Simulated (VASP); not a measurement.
# GaP (F-43m) in VASP: further runs, part 2 of 2

VASP 6.6.1.

## 3. Single point, r2SCAN+rVV10 (21.89 Å³/atom)

This run uses another cell than the first one, of 21.89 Å³/atom.

The input, POSCAR:

```
GaP
1.0
    0.0000000000      2.7972439637      2.7972439637
    2.7972439637      0.0000000000      2.7972439637
    2.7972439637      2.7972439637      0.0000000000
Ga P
1 1
Direct
    0.0000000000      0.0000000000      0.0000000000
    0.2500000000      0.2500000000      0.2500000000
```

The input, INCAR.step1:

```
SYSTEM = GaP
PREC     = Accurate       ! precision mode
ENCUT    = 550            ! plane-wave cutoff, eV
ISMEAR   = 0              ! smearing method
SIGMA    = 0.02           ! smearing width, eV
LREAL    = .False.        ! projectors in reciprocal space
LASPH    = .True.         ! aspherical terms in the spheres
NELM     = 120            ! most SCF steps
NBANDS   = 16             ! bands
GGA      = PE             ! functional
ALGO     = Normal         ! electronic algorithm
EDIFF    = 1E-5           ! SCF threshold, eV
LWAVE    = .True.         ! write WAVECAR
LCHARG   = .False.        ! write CHGCAR
GGA_COMPAT= .False.
```

The input, INCAR.step2:

```
SYSTEM = GaP
PREC     = Accurate       ! precision mode
ENCUT    = 550            ! plane-wave cutoff, eV
EDIFF    = 1E-6           ! SCF threshold, eV
ISMEAR   = 0              ! smearing method
SIGMA    = 0.02           ! smearing width, eV
LREAL    = .False.        ! projectors in reciprocal space
LASPH    = .True.         ! aspherical terms in the spheres
NELM     = 120            ! most SCF steps
ALGO     = Normal         ! electronic algorithm
ISIF     = 2              ! what is computed and relaxed
LWAVE    = .False.        ! write WAVECAR
LCHARG   = .True.         ! write CHGCAR
METAGGA  = R2SCAN         ! meta-GGA
LMIXTAU  = .True.       
LUSE_VDW = .True.       
IVDW_NL  = 2            
BPARAM   = 11.95        
CPARAM   = 0.0093       
LELF     = .True.         ! ELF
LVHAR    = .True.       
NBANDS   = 16             ! bands
ISTART   = 1            
GGA_COMPAT= .False.
```

The input, KPOINTS:

```
Automatic mesh
0
Gamma
  8 8 8
  0 0 0
```

Potentials or basis: VASP PAW PBE potentials, release 64 (Ga_d, P).

Launch:

```sh
$ cat potpaw_PBE.64/Ga_d/POTCAR potpaw_PBE.64/P/POTCAR > POTCAR
$ cp INCAR.step1 INCAR
$ mpirun -np 1 vasp_std > vasp.out
$ cp INCAR.step2 INCAR
$ mpirun -np 1 vasp_std > vasp.out
```

OUTCAR:

```text
SYSTEM = GaP
   PREC = Accurate
   ENCUT = 550
   EDIFF = 1E-6
   ISMEAR = 0
   LREAL = .False.
   LASPH = .True.
   NELM = 120
   ISIF = 2
   METAGGA = R2SCAN
   IVDW_NL = 2
   BPARAM = 11.95
   ISTART = 1

 ion  position               nearest neighbor table
   1  0.000  0.000  0.000-   2 2.42   2 2.42   2 2.42   2 2.42
   2  0.250  0.250  0.250-   1 2.42   1 2.42   1 2.42   1 2.42

  LATTYP: Found a face centered cubic cell.
 ALAT       =     5.5944879274

  Lattice vectors:

[... 645 lines left out ...]
------------------------ aborting loop because EDIFF is reached ----------------------------------------

  FORCE on cell =-STRESS in cart. coord.  units (eV):
  Direction    XX          YY          ZZ          XY          YZ          ZX
  --------------------------------------------------------------------------------------
  -------------------------------------------------------------------------------------
  Total       -1.7713174     -1.7713174     -1.7713174      0.0000000      0.0000000     -0.0000000
  in kB      -64.8314822    -64.8314822    -64.8314822      0.0000000      0.0000000     -0.0000000
  external PRESSURE =     -64.8314822 kB  Pullay stress =       0.0000000 kB

 VOLUME and BASIS-vectors are now :
 -----------------------------------------------------------------------------
  energy-cutoff  :      550.00
  volume of cell :       43.77
      direct lattice vectors                 reciprocal lattice vectors
     0.000000000  2.797243964  2.797243964    -0.178747369  0.178747369  0.178747369
     2.797243964  0.000000000  2.797243964     0.178747369 -0.178747369  0.178747369
     2.797243964  2.797243964  0.000000000     0.178747369  0.178747369 -0.178747369

 POSITION                                       TOTAL-FORCE (eV/Angst)
 -----------------------------------------------------------------------------------
      0.00000      0.00000      0.00000        -0.000000      0.000000     -0.000000
      1.39862      1.39862      1.39862         0.000000     -0.000000      0.000000
 -----------------------------------------------------------------------------------
    total drift:                               -0.000002     -0.000002     -0.000002

  FREE ENERGIE OF THE ION-ELECTRON SYSTEM (eV)
  ---------------------------------------------------
  free  energy   TOTEN  =       -20.8699541575 eV

  energy  without entropy=      -20.8699541575  energy(sigma->0) =      -20.86995416
```

OSZICAR.step1:

```text
N       E                     dE             d eps       ncg     rms          rms(c)
DAV:   1     0.832444089179E+02    0.83244E+02   -0.91574E+03   952   0.163E+03
DAV:   2    -0.272824573176E+01   -0.85973E+02   -0.81362E+02  1056   0.316E+02
DAV:   3    -0.923509783796E+01   -0.65069E+01   -0.64816E+01  1136   0.660E+01
DAV:   4    -0.935013076650E+01   -0.11503E+00   -0.11501E+00  1176   0.966E+00
DAV:   5    -0.935219143426E+01   -0.20607E-02   -0.20606E-02  1136   0.111E+00    0.390E+00
DAV:   6    -0.912393296065E+01    0.22826E+00   -0.37702E-01  1440   0.962E+00    0.254E+00
DAV:   7    -0.910269502270E+01    0.21238E-01   -0.81393E-02  1160   0.181E+00    0.105E+00
DAV:   8    -0.910311394546E+01   -0.41892E-03   -0.12262E-02  1104   0.131E+00    0.143E-01
DAV:   9    -0.910353134191E+01   -0.41740E-03   -0.13035E-03  1176   0.517E-01    0.866E-02
DAV:  10    -0.910361453765E+01   -0.83196E-04   -0.11106E-04  1336   0.985E-02    0.455E-02
DAV:  11    -0.910369407363E+01   -0.79536E-04   -0.11300E-04  1088   0.891E-02    0.557E-03
DAV:  12    -0.910369359118E+01    0.48245E-06   -0.30852E-06   864   0.225E-02
   1 F= -.91036936E+01 E0= -.91036936E+01  d E =-.173464E-15
```

Wall time 3 min (1 thread of Intel Xeon 8481C, shared host); peak memory 0.28 GiB.

What came out:

* Free energy: -20.8700 eV
* Pressure: -6.5 GPa
* Band gap on the k mesh: 1.65 eV

Caveat: the cell stands under tension; the PAW data sets were made with another functional, which shifts forces and pressure a little.

## 4. Single point, r2SCAN+rVV10

This run uses another cell than the first one, of 20.08 Å³/atom.

The input, POSCAR:

```
GaP
1.0
    0.0000000000      2.7180337558      2.7180337558
    2.7180337558      0.0000000000      2.7180337558
    2.7180337558      2.7180337558      0.0000000000
Ga P
1 1
Direct
    0.0000000000      0.0000000000      0.0000000000
    0.2500000000      0.2500000000      0.2500000000
```

The input, INCAR.step1:

```
SYSTEM = GaP
PREC = Accurate
ENCUT = 550
ISMEAR = 0
SIGMA = 0.02
LREAL = .FALSE.
LASPH = .TRUE.
NELM = 120
NBANDS = 16
GGA = PE
ALGO = Normal
EDIFF = 1E-5
LWAVE = .TRUE.
LCHARG = .FALSE.
GGA_COMPAT = .FALSE.
```

The input, INCAR.step2:

```
SYSTEM = GaP
PREC = Accurate
ENCUT = 550
EDIFF = 1E-6
ISMEAR = 0
SIGMA = 0.02
LREAL = .FALSE.
LASPH = .TRUE.
NELM = 120
ALGO = Normal
ISIF = 2
LWAVE = .FALSE.
LCHARG = .FALSE.
METAGGA = R2SCAN
LMIXTAU = .TRUE.
LUSE_VDW = .TRUE.
IVDW_NL = 2
BPARAM = 11.95
CPARAM = 0.0093
NBANDS = 16
ISTART = 1
GGA_COMPAT = .FALSE.
```

The input, KPOINTS:

```
regular mesh
0
G
  8 8 8
  0 0 0
```

Launch:

```sh
$ cat potpaw_PBE.64/Ga_d/POTCAR potpaw_PBE.64/P/POTCAR > POTCAR
$ cp INCAR.step1 INCAR
$ mpirun -np 1 vasp_std > vasp.out
$ cp INCAR.step2 INCAR
$ mpirun -np 1 vasp_std > vasp.out
```

It took 2 min on 1 thread of Intel Xeon 8481C, shared host; peak memory 0.29 GiB.

The run converged. Its results:

| Quantity | Value |
| --- | --- |
| Free energy | -20.9495 eV |
| Pressure | -0.1 GPa |
| Band gap on the k mesh | 1.84 eV (least direct gap 2.40 eV) |

Levels at points of the mesh, in eV from the valence-band top:
| k point | band 6 | band 7 | band 8 | band 9 | band 10 | band 11 | band 12 | band 13 |
| --- | --- | --- | --- | --- | --- | --- | --- | --- |
| (0.00, 0.00, 0.00) | -13.09 | 0.00 | 0.00 | 0.00 | 2.40 | 4.17 | 4.17 | 4.17 |
| (0.50, 0.00, 0.00) | -10.90 | -6.91 | -1.18 | -1.18 | 2.04 | 5.03 | 5.03 | 8.77 |
| (0.50, 0.50, 0.00) | -9.95 | -7.00 | -2.84 | -2.84 | 1.84 | 2.06 | 11.41 | 11.41 |

Caveat: the PAW data sets were made with another functional, which shifts forces and pressure a little.

## 5. Single point, r2SCAN+rVV10 (21.28 Å³/atom)

This run uses another cell than the first one, of 21.28 Å³/atom.

The input, POSCAR:

```
GaP
1.0
    0.0000000000      2.7713420692      2.7713420692
    2.7713420692      0.0000000000      2.7713420692
    2.7713420692      2.7713420692      0.0000000000
Ga P
1 1
Direct
    0.0000000000      0.0000000000      0.0000000000
    0.2500000000      0.2500000000      0.2500000000
```

The input, INCAR.step1:

```
  ALGO = Normal
  EDIFF = 1E-5
  ENCUT = 550
  GGA = PE
  GGA_COMPAT = False
  ISMEAR = 0
  LASPH = True
  LCHARG = False
  LREAL = False
  LWAVE = True
  NBANDS = 16
  NELM = 120
  PREC = Accurate
  SIGMA = 0.02
```

The input, INCAR.step2:

```
  ALGO = Normal
  BPARAM = 11.95
  CPARAM = 0.0093
  EDIFF = 1E-6
  ENCUT = 550
  GGA_COMPAT = False
  ISIF = 2
  ISMEAR = 0
  ISTART = 1
  IVDW_NL = 2
  LASPH = True
  LCHARG = False
  LMIXTAU = True
  LREAL = False
  LUSE_VDW = True
  LWAVE = False
  METAGGA = R2SCAN
  NBANDS = 16
  NELM = 120
  PREC = Accurate
  SIGMA = 0.02
```

The input, KPOINTS:

```
k-points
0
Gamma
  8 8 8
```

Launch:

```sh
$ cat potpaw_PBE.64/Ga_d/POTCAR potpaw_PBE.64/P/POTCAR > POTCAR
$ cp INCAR.step1 INCAR
$ mpirun -np 1 vasp_std > vasp.out
$ cp INCAR.step2 INCAR
$ mpirun -np 1 vasp_std > vasp.out
```

It took 91 s on 1 thread of Intel Xeon 8481C, shared host; peak memory 0.29 GiB.

It converged, with:

```yaml
Free_energy: -20.9120 eV
Pressure: -4.7 GPa
Band_gap_on_the_k_mesh: 1.85 eV (least direct gap 1.89 eV)
```

Levels at points of the mesh, in eV from the valence-band top:
```tsv
k point	band 7	band 8	band 9	band 10	band 11	band 12
(0.00, 0.00, 0.00)	0.00	0.00	0.00	1.89	4.19	4.19
(0.50, 0.00, 0.00)	-6.57	-1.10	-1.10	1.85	5.04	5.04
(0.50, 0.50, 0.00)	-6.73	-2.63	-2.63	1.95	2.10	10.95
```

Caveat: the cell stands under tension; the PAW data sets were made with another functional, which shifts forces and pressure a little. r2SCAN opens gaps a little over a GGA but as a rule still falls short of measured ones.

## 6. Summary

```tsv
cell	gap on the mesh (eV)	pressure (GPa)
a = 3.765 Å, angles 60.0°, 2 atoms	1.71	6.4
a = 3.956 Å, angles 60.0°, 2 atoms	1.65	-6.5
a = 3.844 Å, angles 60.0°, 2 atoms	1.84	-0.1
a = 3.919 Å, angles 60.0°, 2 atoms	1.85	-4.7
```

Alike in all rows: task single point; level r2SCAN+rVV10; potentials or basis VASP PAW PBE potentials, release 64 (Ga_d, P); no spin polarisation; k mesh 8 × 8 × 8; cutoff (eV) 550; smearing gaussian 0.02 eV.

Caveats: the PAW data sets were made with another functional, which shifts forces and pressure a little; the cell stands under tension (at least some runs); the cell stands under pressure (at least some runs).

Total energies depend on the potentials used, so only differences within one code and one set of settings carry meaning.

## 7. Against experiment

Step 4. Measured gap of GaP: 2.34 eV (indirect; 10 K; quoted in “Stacking defects in GaP nanowires: Electronic structure and optical properties”, 2018, arxiv:1810.01194). This calculation gives 1.84 eV (-0.50 eV). Spin-orbit coupling on Ga is left out. The value is that of r2SCAN+rVV10 on a finite k mesh, which can miss the band edges, without temperature or zero-point motion.
